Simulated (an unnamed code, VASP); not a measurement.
# One calculation of AgCl, two programs

File POSCAR:

```
AgCl
1.0
    0.0000000000      2.8714210699      3.2200567417
    2.8714210699      0.0000000000      3.2200567417
    2.8714210699      2.8714210699      0.0000000000
Ag Cl
1 1
Direct
    0.0000000000      0.0000000000      0.0000000000
    0.2500000000      0.2500000000      0.2500000000
```

INCAR.step1

```
ALGO = Normal ; EDIFF = 1E-4
ENCUT = 520 ; GGA = PE
ISMEAR = 0 ; LASPH = T
LCHARG = F ; LREAL = F
LWAVE = T ; NBANDS = 16
NELM = 100 ; PREC = Accurate
SIGMA = 0.01
```

The input INCAR.step2:

```
ALGO = Normal ; EDIFF = 1E-6
ENCUT = 520 ; ISIF = 2
ISMEAR = 0 ; ISTART = 1
LASPH = T ; LCHARG = T
LELF = T ; LMIXTAU = T
LREAL = F ; LVHAR = T
LWAVE = F ; METAGGA = R2SCAN
NBANDS = 16 ; NELM = 100
PREC = Accurate ; SIGMA = 0.01
```

The input KPOINTS:

```
k-points
0
Gamma
  8 8 8
```

Input for the unnamed code:

```yaml
crystal:
  lattice:
    - [0.0, 2.8714210699, 3.2200567417]
    - [2.8714210699, 0.0, 3.2200567417]
    - [2.8714210699, 2.8714210699, 0.0]
  atoms:
    - { symbol: Ag, position: [0.0, 0.0, 0.0] }
    - { symbol: Cl, position: [0.25, 0.25, 0.25] }
kpoints:
  mp_grid: { grid: [8, 8, 8] }
  band_path:
    path:
      - [0.0, 0.0, 0.0]
      - [-0.5, -0.5, 0.0]
      - [-0.375, -0.375, 0.25]
      - [-0.375, 0.0, 0.375]
      - [0.0, 0.0, 0.5]
      - [-0.5, -0.25, 0.25]
    npoints: 1
hamiltonian:
  xc: r2scan
scf:
  occupations: { method: fixed }
  n_extra_bands: 4
output:
  forces: true
  stress: true
  eigenvalues: true
```

Change from the starting cell: epitaxial_xy strain -4.1%.

Alike in both runs: task single point; functional r2SCAN; k mesh 8 × 8 × 8; no spin polarisation.

|  | VASP | unnamed code |
| --- | --- | --- |
| version | VASP 6.6.1 | unnamed code |
| potentials or method | VASP PAW PBE potentials, release 64 (Ag, Cl) | plane waves, PAW |
| plane-wave cutoff (eV) | 520 | 500 |
| occupations | gaussian, width 0.01 eV | fixed |
| valence electrons in the cell | 18 | 26 |

VASP gave:

| Quantity | Value |
| --- | --- |
| gap on the k mesh at the Fermi level (eV) | 1.56 |
| pressure (GPa) | 0.0 |
| traceless stress, the component that is largest in VASP (GPa) | -0.08 |

Estimate the unnamed code's values.

gap on the k mesh at the Fermi level (eV): 1.60; pressure (GPa): 0.1; traceless stress, the component that is largest in VASP (GPa): -0.09.

VASP's potentials were made for PBE, not for r2SCAN. VASP's potentials hold 18 valence electrons a cell and the unnamed code's 26, so a difference there can come from the potentials and not from the codes.

Time and hardware:

- unnamed code: 2 s of wall time on 4 threads (processor not recorded), started by `dft run input.yaml --threads 4 --pin off --max-ram 3686MiB --backend cpu --events-out ev --progress --plain --runs-dir out`.

Each run was timed once on a host shared with other jobs, which can slow it. A run may also have computed things that aren't shown. The unnamed code was a development build.
